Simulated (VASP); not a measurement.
Mg2Si, 3 atoms in the cell. The structure is cubic, space group Fm-3m (No. 225). Conventional cell: a = 6.304 Å, b = 6.304 Å, c = 6.304 Å, α = 90.00°, β = 90.00°, γ = 90.00°. Within 3.6 Å of Mg (site symmetry -43m) lie 4 Si at 2.73 Å and 6 Mg at 3.15 Å. Si (site symmetry m-3m) has 8 Mg at 2.73 Å within 3.6 Å. 

```yaml
Program: VASP 6.6.1
Task: electric field gradients
Functional: PBE
Potentials_or_basis: VASP PAW PBE potentials, release 64 (Mg, Si)
Cutoff: 520 eV
k_mesh: 9 × 9 × 9
Occupations: fermi-dirac, width 0.05 eV
Spin: no spin polarisation
Dipole_correction: no
Further_INCAR_settings: ALGO = Normal; EDIFF = 1e-08; NBANDS = 11
```

Potentials or basis: VASP PAW PBE potentials, release 64 (Mg, Si).

The run is started by

```sh
$ cat potpaw_PBE.64/Mg/POTCAR potpaw_PBE.64/Si/POTCAR > POTCAR
$ mpirun -np 1 vasp_std > vasp.out
```

Hardware: 1 thread of Intel(R) Xeon(R) Platinum 8375C CPU @ 2.90GHz (Ice Lake), on a shared host.

Task: Estimate the wall time of this run.

Result: Run time: 20 s on 1 thread of Intel(R) Xeon(R) Platinum 8375C CPU @ 2.90GHz (Ice Lake) (shared host), peak memory 0.21 GiB. Counts: scf iterations 14, k points 35.
